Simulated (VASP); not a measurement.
# Zn7GaO8 (a cell with a defect) in VASP: further runs

Runs on Zn7GaO8 (a cell with a defect). Level: PBE. Tasks: single point.

Everything below comes from runs of VASP 6.6.1. Logs are shortened: lines on timing, memory, paths and dates and some standing lists are left out, and cuts for length are marked.

### 1 The cell of the first run

The cell holds a defect, 16 atoms: a = 6.531 Å, b = 6.531 Å, c = 6.531 Å, α = 60.00°, β = 60.00°, γ = 60.00°.

### 2 Single point, PBE

The input, INCAR:

```
PREC = Accurate ; ENCUT = 520
EDIFF = 1E-6 ; ISMEAR = 0
SIGMA = 0.01 ; LREAL = Auto
LASPH = T ; NELM = 60
ALGO = Normal ; ISIF = 2
LWAVE = F ; LCHARG = T
GGA = PE ; LELF = T
LVHAR = T ; NELECT = 146.0
NBANDS = 86
```

The input, KPOINTS:

```
regular mesh
0
Gamma
  3 3 3
```

The input, POSCAR:

```
Zn7GaO8
1.0
    0.0000000000      4.6179891406     -4.6179891406
    4.6179891406      4.6179891406      0.0000000000
    4.6179891406      0.0000000000     -4.6179891406
Ga Zn O
1 7 8
Direct
    0.0000000000      0.0000000000      0.5000000000
   -0.0008556281      0.5008556281      0.4991443719
    0.5008556281     -0.0008556281      0.4991443719
    0.5008556281      0.5008556281      0.4991443719
   -0.0008556281     -0.0008556281      1.0008556281
   -0.0008556281      0.5008556281      1.0008556281
    0.5008556281     -0.0008556281      1.0008556281
    0.5000000000      0.5000000000      1.0000000000
    0.1208015374      0.1208015374      0.1375953879
    0.1250857344      0.6249714219      0.1249714219
    0.6249714219      0.1250857344      0.1249714219
    0.6249714219      0.6249714219      0.1249714219
    0.1208015374      0.1208015374      0.6208015374
    0.1208015374      0.6375953879      0.6208015374
    0.6375953879      0.1208015374      0.6208015374
    0.6249714219      0.6249714219      0.6250857344
```

Potentials or basis: VASP PAW PBE potentials, release 64 (Ga_d, Zn, O).

Launch:

```console
$ cat potpaw_PBE.64/Ga_d/POTCAR potpaw_PBE.64/Zn/POTCAR potpaw_PBE.64/O/POTCAR > POTCAR
$ mpirun -np 1 vasp_std > vasp.out
```

OUTCAR:

```text
PREC = Accurate
   ENCUT = 520
   EDIFF = 1E-6
   ISMEAR = 0
   LREAL = Auto
   LASPH = T
   NELM = 60
   ISIF = 2
   GGA = PE
   NELECT = 146.0

 ion  position               nearest neighbor table
   1  0.000  0.000  0.500-   9 1.93  14 1.93  15 1.93  13 1.93
   2  0.999  0.501  0.499-  10 2.00  16 2.00  13 2.03  14 2.03
   3  0.501  0.999  0.499-  16 2.00  11 2.00  13 2.03  15 2.03
   4  0.501  0.501  0.499-  12 2.00  16 2.00  15 2.03  14 2.03
   5  0.999  0.999  0.001-  10 2.00  11 2.00  13 2.03   9 2.03
   6  0.999  0.501  0.001-  12 2.00  10 2.00   9 2.03  14 2.03
[... 8 lines left out ...]
  15  0.638  0.121  0.621-   1 1.93   4 2.03   7 2.03   3 2.03
  16  0.625  0.625  0.625-   2 2.00   3 2.00   4 2.00   8 2.00

  LATTYP: Found a face centered cubic cell.
 ALAT       =     9.2359782812

  Lattice vectors:

 A1 = (   0.0000000000,   4.6179891406,  -4.6179891406)
 A2 = (   4.6179891406,   4.6179891406,   0.0000000000)
 A3 = (   4.6179891406,   0.0000000000,  -4.6179891406)

Analysis of symmetry for initial positions (statically):
=====================================================================
 Subroutine PRICEL returns:
 Original cell was already a primitive cell.

 Routine SETGRP: Setting up the symmetry group for a
 face centered cubic supercell.

 Subroutine GETGRP returns: Found 24 space group operations
 (whereof  4 operations were pure point group operations)
 out of a pool of 48 trial point group operations.

The static configuration has the point symmetry C_2v.
 The point group associated with its full space group is T_d .

Analysis of symmetry for dynamics (positions and initial velocities):
=====================================================================
 Subroutine PRICEL returns:
 Original cell was already a primitive cell.

 Routine SETGRP: Setting up the symmetry group for a
 face centered cubic supercell.

 Subroutine GETGRP returns: Found 24 space group operations
 (whereof  4 operations were pure point group operations)
 out of a pool of 48 trial point group operations.

The dynamic configuration has the point symmetry C_2v.
 The point group associated with its full space group is T_d .

 Subroutine INISYM returns: Found 24 space group operations
 (whereof  4 operations are pure point group operations),
 and found     1 'primitive' translations

----------------------------------------------------------------------------------------

                                     Primitive cell

  volume of cell :     196.9648

  direct lattice vectors                    reciprocal lattice vectors
     0.000000000  4.617989141 -4.617989141    -0.108272234  0.108272234 -0.108272234
     4.617989141  4.617989141  0.000000000     0.108272234  0.108272234  0.108272234
     4.617989141  0.000000000 -4.617989141     0.108272234 -0.108272234 -0.108272234

  length of vectors
     6.530822874  6.530822874  6.530822874     0.187533010  0.187533010  0.187533010

  position of ions in fractional coordinates (direct lattice)
     0.000000000  0.000000000  0.500000000
     0.999144372  0.500855628  0.499144372
     0.500855628  0.999144372  0.499144372
     0.500855628  0.500855628  0.499144372
     0.999144372  0.999144372  0.000855628
     0.999144372  0.500855628  0.000855628
[... 8 lines left out ...]
     0.637595388  0.120801537  0.620801537
     0.624971422  0.624971422  0.625085734

  ion indices of the primitive-cell ions
   primitive index   ion index
                 1           1
                 2           2
                 3           3
                 4           4
                 5           5
                 6           6
[... 8 lines left out ...]
                15          15
                16          16

----------------------------------------------------------------------------------------

 KPOINTS: regular mesh

Automatic generation of k-mesh.
 Grid dimensions read from file:
 generate k-points for:    3    3    3

 Generating k-lattice:

  Cartesian coordinates                     Fractional coordinates (reciprocal lattice)
    -0.036090745  0.036090745 -0.036090745     0.333333333  0.000000000  0.000000000
     0.036090745  0.036090745  0.036090745     0.000000000  0.333333333  0.000000000
     0.036090745 -0.036090745 -0.036090745     0.000000000  0.000000000  0.333333333

  Length of vectors
     0.062511003  0.062511003  0.062511003

  Shift w.r.t. Gamma in fractional coordinates (k-lattice)
     0.000000000  0.000000000  0.000000000

 Subroutine IBZKPT returns following result:
 ===========================================

 Found      4 irreducible k-points:

 Following reciprocal coordinates:
            Coordinates               Weight
  0.000000  0.000000  0.000000      1.000000
  0.333333  0.000000  0.000000      8.000000
  0.333333  0.333333  0.000000      6.000000
 -0.333333  0.333333  0.000000     12.000000
   k-points           NKPTS =      4   k-points in BZ     NKDIM =      4   number of bands    NBANDS=     86
   number of dos      NEDOS =    301   number of ions     NIONS =     16
   total plane-waves  NPLWV = 125000
   dimension x,y,z NGX =    50 NGY =   50 NGZ =   50
   dimension x,y,z NGXF=   100 NGYF=  100 NGZF=  100
   ions per type =               1   7   8
   NGX,Y,Z   is equivalent  to a cutoff of  12.73, 12.73, 12.73 a.u.
   NGXF,Y,Z  is equivalent  to a cutoff of  25.46, 25.46, 25.46 a.u.
 SYSTEM =  unknown system
   PREC   = accura    normal or accurate (medium, high low for compatibility)
   ISTART =      0    job   : 0-new  1-cont  2-samecut
   ICHARG =      2    charge: 1-file 2-atom 10-const
   ISPIN  =      1    spin polarized calculation?
   LNONCOLLINEAR =      F non collinear calculations
   LSORBIT =      F    spin-orbit coupling
   LASPH  =      T    aspherical Exc in radial PAW
   ENCUT  =  520.0 eV  38.22 Ry    6.18 a.u.  12.14 12.14 12.14*2*pi/ulx,y,z
   NELM   =     60;   NELMIN=  2; NELMDL= -5     # of ELM steps
   EDIFF  = 0.1E-05   stopping-criterion for ELM
   LREAL  =      T    real-space projection
   EDIFFG = 0.1E-04   stopping-criterion for IOM
   NSW    =      0    number of steps for IOM
   IBRION =     -1    ionic relax: 0-MD 1-quasi-New 2-CG
   NFREE  =      0    steps in history (QN), initial steepest desc. (CG)
   ISIF   =      2    stress and relaxation
   ISYM   =      2    0-nonsym 1-usesym 2-fastsym
   POTIM  = 0.5000    time-step for ionic-motion
   TEBEG  =    0.0;   TEEND  =   0.0 temperature during run
   PSTRESS=    0.0 pullay stress
   NELECT =     146.0000    total number of electrons
   NUPDOWN=      -1.0000    fix difference up-down
   EMIN   =  10.00;   EMAX   =-10.00  energy-range for DOS
   EFERMI =   0.00;   METHOD = LEGACY
   ISMEAR =     0;   SIGMA  =   0.01  broadening in eV -4-tet -1-fermi 0-gaus
   EFERMI_NEDOS =   21; number of points for ismear=-14 and -15
   IALGO  =     38    algorithm
   IMIX   =      4    mixing-type and parameters
     AMIX     =   0.40;   BMIX     =  1.00
     AMIX_MAG =   1.60;   BMIX_MAG =  1.00
  volume/ion in A,a.u.               =      12.31        83.07
  Fermi-wavevector in a.u.,A,eV,Ry     =   1.481595  2.799809 29.866477  2.195124
  Thomas-Fermi vector in A             =   2.595486
   LORBIT       =      0    0 simple, 1 ext, 2 COOP (PROOUT), +10 PAW based schemes
   GGA     = PE    functional components
   LHFCALC =     F    Hartree Fock is set to
   AEXX    =    0.0000 exact exchange contribution
   IVDW    =     0    specifies the selected vdW correction
   LEPSILON=     F    determine dielectric tensor
   LRPA    =     F    only Hartree local field effects (RPA)
 non-spin polarized calculation
 Gauss-broadening in eV      SIGMA  =   0.01
  energy-cutoff  :      520.00
  volume of cell :      196.96
 maximum number of plane-waves:      5330
 NGX is ok and might be reduce to    50
   NGX = 25   NGY = 25   NGZ = 25

 number of electron     145.9999934 magnetization

 Free energy of the ion-electron system (eV)
  ---------------------------------------------------
  ext. energy  EPLUGINS =         0.00000000
  ---------------------------------------------------
  free energy    TOTEN  =       -68.76533344 eV

  energy without entropy =      -68.76533344  energy(sigma->0) =      -68.76533344

 E-fermi :   4.6480     XC(G=0): -10.9460

 val. band max:        4.5473793136   @ k =  -0.3333   0.3333   0.0000
 cond. band min:       5.0844436418   @ k =   0.3333   0.0000   0.0000
 fundamental gap:      0.5370643282
 Fermi energy:         4.6479648082

 k-point     1 :       0.0000    0.0000    0.0000
  band No.  band energies     occupation
      1     -16.8014      2.00000
      2     -16.2392      2.00000
      3     -16.2392      2.00000
      4     -16.2392      2.00000
      5     -15.9334      2.00000
      6     -15.6296      2.00000
[... 77 lines left out ...]
     84       8.8328      0.00000
     85       9.3976      0.00000

 k-point     2 :       0.3333    0.0000    0.0000
  band No.  band energies     occupation
      1     -16.6782      2.00000
      2     -16.3377      2.00000
      3     -16.2307      2.00000
      4     -16.2307      2.00000
      5     -15.9146      2.00000
      6     -15.6933      2.00000
[... 77 lines left out ...]
     84       9.3597      0.00000
     85       9.6528      0.00000

 k-point     3 :       0.3333    0.3333    0.0000
  band No.  band energies     occupation
      1     -16.6356      2.00000
      2     -16.3300      2.00000
      3     -16.2440      2.00000
      4     -16.2440      2.00000
      5     -15.9058      2.00000
      6     -15.7605      2.00000
[... 77 lines left out ...]
     84       9.5524      0.00000
     85       9.5524      0.00000

 k-point     4 :      -0.3333    0.3333    0.0000
  band No.  band energies     occupation
      1     -16.5535      2.00000
      2     -16.3886      2.00000
      3     -16.2710      2.00000
      4     -16.2331      2.00000
      5     -15.8756      2.00000
      6     -15.7977      2.00000
[... 77 lines left out ...]
     84       9.6308      0.00000
     85      10.1369      0.00000
 [bands above 85 left out]

------------------------ aborting loop because EDIFF is reached ----------------------------------------

  FORCE on cell =-STRESS in cart. coord.  units (eV):
  Direction    XX          YY          ZZ          XY          YZ          ZX
  --------------------------------------------------------------------------------------
  -------------------------------------------------------------------------------------
  Total       14.3772327     14.3772327     14.3772327     -0.0000000      0.0000000     -0.0000000
  in kB      116.9491765    116.9491765    116.9491765     -0.0000000      0.0000000     -0.0000000
  external PRESSURE =     116.9491765 kB  Pullay stress =       0.0000000 kB

 VOLUME and BASIS-vectors are now :
 -----------------------------------------------------------------------------
  energy-cutoff  :      520.00
  volume of cell :      196.96
      direct lattice vectors                 reciprocal lattice vectors
     0.000000000  4.617989141 -4.617989141    -0.108272234  0.108272234 -0.108272234
     4.617989141  4.617989141  0.000000000     0.108272234  0.108272234  0.108272234
     4.617989141  0.000000000 -4.617989141     0.108272234 -0.108272234 -0.108272234

 POSITION                                       TOTAL-FORCE (eV/Angst)
 -----------------------------------------------------------------------------------
      2.30899      0.00000     -2.30899         0.000000      0.000000     -0.000000
      4.61799      6.92698     -6.91908         0.000000      0.000000     -0.000197
      6.91908      6.92698     -4.61799         0.000197      0.000000     -0.000000
      4.61799      4.62589     -4.61799         0.000000     -0.000197     -0.000000
      4.61799      9.22808     -4.61799         0.000000      0.000197     -0.000000
      2.31690      6.92698     -4.61799        -0.000197      0.000000     -0.000000
[... 8 lines left out ...]
      3.42471      3.50227     -5.81126         0.028509     -0.028509      0.028509
      5.77275      5.77222     -5.77275         0.009867     -0.009867     -0.009867
 -----------------------------------------------------------------------------------
    total drift:                                0.000017      0.000018     -0.000017

  FREE ENERGIE OF THE ION-ELECTRON SYSTEM (eV)
  ---------------------------------------------------
  free  energy   TOTEN  =       -68.7653334402 eV

  energy  without entropy=      -68.7653334402  energy(sigma->0) =      -68.76533344
```

Wall time 2 min (1 thread of Intel Xeon 6975P-C (Granite Rapids), shared host); peak memory 0.36 GiB.

What came out:

| Property | Result |
| --- | --- |
| Free energy | -68.7653 eV |
| Largest force | 0.049 eV/Å |

Forces on the atoms (eV/Å):
```
Ga   0.000  0.000  0.000
Zn   0.000  0.000  0.000
Zn   0.000  0.000  0.000
Zn   0.000  0.000  0.000
Zn   0.000  0.000  0.000
Zn   0.000  0.000  0.000
Zn   0.000  0.000  0.000
Zn   0.000  0.000  0.000
O   -0.029  0.029  0.029
O   -0.010  0.010 -0.010
O    0.010  0.010  0.010
O   -0.010 -0.010  0.010
O    0.029  0.029 -0.029
O   -0.029 -0.029 -0.029
O    0.029 -0.029  0.029
O    0.010 -0.010 -0.010
```

Levels at points of the mesh, in eV from the Fermi level:
| k point | band 69 | band 70 | band 71 | band 72 | band 73 | band 74 | band 75 | band 76 | band 77 | band 78 |
| --- | --- | --- | --- | --- | --- | --- | --- | --- | --- | --- |
| (0.00, 0.00, 0.00) | -4.19 | -3.47 | -3.47 | -3.47 | -3.16 | 1.09 | 1.30 | 1.30 | 1.30 | 1.80 |

Caveat: the cell carries a net charge on a neutralising background, which shifts energy and pressure; the cell is charged against a uniform background, so pressure and absolute levels hang on convention.

### 3 Single point, PBE, collinear spin

The input, INCAR:

```
PREC = Accurate
ENCUT = 520
EDIFF = 1E-6
ISMEAR = 0
SIGMA = 0.01
LREAL = Auto
LASPH = True
NELM = 150
ALGO = Normal
ISIF = 2
LWAVE = False
LCHARG = True
ISPIN = 2
MAGMOM = 0.2 0 0 0 0 0 0 0 0.2 0 0 0 0.2 0.2 0.2 0
LORBIT = 11
GGA = PE
LELF = True
LVHAR = True
NBANDS = 90
```

KPOINTS is that of step 2.

The input, POSCAR:

```
Zn7GaO8
1.0
    0.0000000000      4.6179891406     -4.6179891406
    4.6179891406      4.6179891406      0.0000000000
    4.6179891406      0.0000000000     -4.6179891406
Ga Zn O
1 7 8
Direct
    0.0000000000      0.0000000000      0.5000000000
   -0.0028002698      0.5028002698      0.4971997302
    0.5028002698     -0.0028002698      0.4971997302
    0.5028002698      0.5028002698      0.4971997302
   -0.0028002698     -0.0028002698      1.0028002698
   -0.0028002698      0.5028002698      1.0028002698
    0.5028002698     -0.0028002698      1.0028002698
    0.5000000000      0.5000000000      1.0000000000
    0.1199848703      0.1199848703      0.1400453890
    0.1256184405      0.6247938532      0.1247938532
    0.6247938532      0.1256184405      0.1247938532
    0.6247938532      0.6247938532      0.1247938532
    0.1199848703      0.1199848703      0.6199848703
    0.1199848703      0.6400453890      0.6199848703
    0.6400453890      0.1199848703      0.6199848703
    0.6247938532      0.6247938532      0.6256184405
```

Potentials or basis: VASP PAW PBE potentials, release 64 (Ga_d, Zn, O).

Launch:

```console
$ cat potpaw_PBE.64/Ga_d/POTCAR potpaw_PBE.64/Zn/POTCAR potpaw_PBE.64/O/POTCAR > POTCAR
$ mpirun -np 1 vasp_std > vasp.out
```

Wall time 3.9 min (1 thread of Intel Xeon 6975P-C (Granite Rapids), shared host); peak memory 0.48 GiB.

It converged, with:

```
Free energy                                           : -73.2257 eV
Pressure                                              : 2.5 GPa
Largest force                                         : 0.030 eV/Å
Net moment                                            : 0.11 μB per cell
Valence electrons inside the program's atomic spheres : Ga 11.69; Zn 10.79, 10.81 (each value once); O 5.00
```

Forces in eV/Å, atoms in the order of the input:
```
Ga   0.000  0.000  0.000
Zn   0.000  0.000 -0.030
Zn   0.030  0.000  0.000
Zn   0.000 -0.030  0.000
Zn   0.000  0.030  0.000
Zn  -0.030  0.000  0.000
Zn   0.000  0.000  0.030
Zn   0.000  0.000  0.000
O   -0.005  0.005  0.005
O   -0.004  0.004 -0.004
O    0.004  0.004  0.004
O   -0.004 -0.004  0.004
O    0.005  0.005 -0.005
O   -0.005 -0.005 -0.005
O    0.005 -0.005  0.005
O    0.004 -0.004 -0.004
```

Levels at points of the mesh, in eV from the Fermi level:
Spin up:
| k point | band 70 | band 71 | band 72 | band 73 | band 74 | band 75 | band 76 | band 77 |
| --- | --- | --- | --- | --- | --- | --- | --- | --- |
| (0.00, 0.00, 0.00) | -2.45 | -2.45 | -2.45 | -2.04 | 2.24 | 2.42 | 2.42 | 2.42 |
Spin down:
```
           k point  band 70  band 71  band 72  band 73  band 74  band 75  band 76  band 77
(0.00, 0.00, 0.00)    -2.44    -2.44    -2.44    -2.02     2.25     2.44     2.44     2.44
```

Caveat: the k points lie up to 0.39 Å⁻¹ apart.
